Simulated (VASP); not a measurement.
Set up this calculation in VASP 6.6.1, as the native input.

```yaml
Task: relaxation of cell and atoms
Functional: r2SCAN
Potentials_or_basis: VASP PAW PBE potentials, release 64 (Rh_sv_GW)
Cutoff: 680 eV
k_mesh: 8 × 8 × 8
Occupations: gaussian, width 0.1 eV
Spin: no spin polarisation
Dipole_correction: no
Further_INCAR_settings: ALGO = Normal; EDIFF = 1e-07; IBRION = 2; EDIFFG = -0.04; NSW = 90; ISIF = 3
```

Rh:

```
Rh
1.0
    -2.34940    2.34940    1.28164
     2.34940   -2.34940    1.28164
     2.34940    2.34940   -1.28164
Rh
2
Direct
  0.00000 0.00000 0.00000
  0.75000 0.25000 0.50000
```

One way to write it, as run:

POSCAR

```
Rh
1.0
   -2.3493979282      2.3493979282      1.2816399384
    2.3493979282     -2.3493979282      1.2816399384
    2.3493979282      2.3493979282     -1.2816399384
Rh
2
Direct
    0.0000000000      0.0000000000      0.0000000000
    0.7500000000      0.2500000000      0.5000000000
```

INCAR.step1

```
SYSTEM = Rh
ALGO = Normal
EDIFF = 1E-5
EDIFFG = -0.005
ENCUT = 680
GGA = PE
GGA_COMPAT = .FALSE.
IBRION = 2
ISIF = 3
ISMEAR = 0
LASPH = .TRUE.
LCHARG = .FALSE.
LREAL = .FALSE.
LWAVE = .TRUE.
NELM = 120
NELMIN = 4
NSW = 100
PREC = Accurate
SIGMA = 0.1
```

INCAR.step2

```
SYSTEM = Rh
ALGO = Normal
EDIFF = 1E-7
EDIFFG = -0.04
ENCUT = 680
GGA_COMPAT = .FALSE.
IBRION = 2
ISIF = 3
ISMEAR = 0
ISTART = 1
LASPH = .TRUE.
LCHARG = .FALSE.
LMIXTAU = .TRUE.
LREAL = .FALSE.
LWAVE = .FALSE.
METAGGA = R2SCAN
NELM = 120
NELMIN = 4
NSW = 90
PREC = Accurate
SIGMA = 0.1
```

KPOINTS

```
k-points
0
G
  8 8 8
  0 0 0
```

Potentials or basis: VASP PAW PBE potentials, release 64 (Rh_sv_GW).

Run with:

```sh
$ cat potpaw_PBE.64/Rh_sv_GW/POTCAR > POTCAR
$ cp INCAR.step1 INCAR
$ mpirun -np 1 vasp_std > vasp.out
$ cp INCAR.step2 INCAR
$ mpirun -np 1 vasp_std > vasp.out
```

It gave:

```
Relaxed volume                        : 15.21 Å³/atom
Relaxed cell                          : a = 3.620 Å, b = 3.620 Å, c = 3.620 Å, α = 97.97°, β = 97.97°, γ = 136.27°
Space group after relaxing (to 0.1 Å) : I4_1/amd (No. 141)
Energy gained by relaxing             : 74.3 meV/atom
Ionic steps                           : 6
Pressure after relaxing               : 0.2 GPa
Band gap on the k mesh                : zero (bands 17 and 18 overlap by 2.13 eV)
```

Caveat: the PAW data sets were made with another functional, which shifts forces and pressure a little.

Wall time 18 min on 1 thread of Intel(R) Xeon(R) 6975P-C (Granite Rapids), with other jobs on the host, peak memory 0.23 GiB.
